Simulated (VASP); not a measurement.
Wanted: the native input for a VASP 6.6.1 run.

* Task: single point
* Functional: LDA
* Potentials or basis: VASP PAW LDA potentials, release 64 (Ti_sv, O)
* Cutoff: 520 eV
* k mesh: 8 × 8 × 10
* Occupations: gaussian, width 0.05 eV
* Spin: no spin polarisation
* Dipole correction: no
* Further INCAR settings: ALGO = Normal; EDIFF = 1e-06; NBANDS = 33

The structure of TiO2 lies in POSCAR:

```
TiO2
1.0
    4.6428862988      0.0000000000      0.0000000000
    0.0000000000      4.6428862988      0.0000000000
    0.0000000000      0.0000000000      3.0995908931
Ti O
2 4
Direct
    0.0000000000      0.0000000000      0.0000000000
    0.5000000000      0.5000000000      0.5000000000
    0.3039457556      0.3039457556      0.0000000000
    0.1960542444      0.8039457556      0.5000000000
    0.6960542444      0.6960542444      0.0000000000
    0.8039457556      0.1960542444      0.5000000000
```

One way to write it, as run:

INCAR

```
SYSTEM = TiO2
PREC     = Accurate       ! precision mode
ENCUT    = 520            ! plane-wave cutoff, eV
EDIFF    = 1E-6           ! SCF threshold, eV
ISMEAR   = 0              ! smearing method
SIGMA    = 0.05           ! smearing width, eV
LREAL    = .FALSE.        ! projectors in reciprocal space
LASPH    = .TRUE.         ! aspherical terms in the spheres
NELM     = 80             ! most SCF steps
ALGO     = Normal         ! electronic algorithm
ISIF     = 2              ! what is computed and relaxed
LWAVE    = .FALSE.        ! write WAVECAR
LCHARG   = .FALSE.        ! write CHGCAR
GGA      = CA             ! functional
NBANDS   = 33             ! bands
```

KPOINTS

```
regular mesh
0
G
  8 8 10
  0 0 0
```

Potentials or basis: VASP PAW LDA potentials, release 64 (Ti_sv, O).

The run is started by

```bash
$ cat potpaw_LDA.64/Ti_sv/POTCAR potpaw_LDA.64/O/POTCAR > POTCAR
$ mpirun -np 1 vasp_std > vasp.out
```

It gave:

```json
{
  "Pressure": "-21.7 GPa",
  "Largest force": "0.305 eV/Å",
  "Band gap on the k mesh": "1.54 eV"
}
```

Caveat: the stress differs along the axes, from -31 to -17 GPa.

Wall time 2.5 min on 1 thread of Intel(R) Xeon(R) 6975P-C (Granite Rapids), with other jobs on the host, peak memory 0.25 GiB.
